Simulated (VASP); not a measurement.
A run of VASP 6.6.1 is set up as follows.

The input INCAR:

```
PREC = Accurate ; ENCUT = 600
EDIFF = 1E-8 ; ISMEAR = 0
SIGMA = 0.01 ; LREAL = False
LASPH = True ; NELM = 120
ALGO = Normal ; ISIF = 2
LWAVE = False ; LCHARG = False
GGA = PE ; NBANDS = 19
IBRION = 8 ; NSW = 1
LEPSILON = True ; GGA_COMPAT = False
```

KPOINTS

```
regular mesh
0
Gamma
  8 8 8
```

POSCAR

```
ZrO2
1.0
    0.0000000000      2.5407195303      2.5407195303
    2.5407195303      0.0000000000      2.5407195303
    2.5407195303      2.5407195303      0.0000000000
Zr O
1 2
Direct
    0.0000000000      0.0000000000      0.0000000000
    0.2500000000      0.2500000000      0.2500000000
    0.7500000000      0.7500000000      0.7500000000
```

Potentials or basis: VASP PAW PBE potentials, release 64 (Zr_sv, O).

Launch:

```sh
$ cat potpaw_PBE.64/Zr_sv/POTCAR potpaw_PBE.64/O/POTCAR > POTCAR
$ mpirun -np 1 vasp_std > vasp.out
```

Problem. Estimate the electronic dielectric tensor (diagonal).

Solution. 5.79.

Problem. What does it give for the Born charges (mean of the diagonal)?

Solution. Zr +5.75; O -2.88 e.

Problem. Predict the highest phonon frequency at Γ, LO-TO splitting left out.

Solution. 567 cm⁻¹.

Electronic dielectric tensor:
```
5.79 0.00 0.00
0.00 5.79 0.00
0.00 0.00 5.79
```

Caveat: the cell stands under pressure or tension, which shifts response properties.

The PBE phonon run behind this needed 16 min (wall time) on one MPI rank of Intel Xeon 8259CL. The host was shared, so the time is rough.
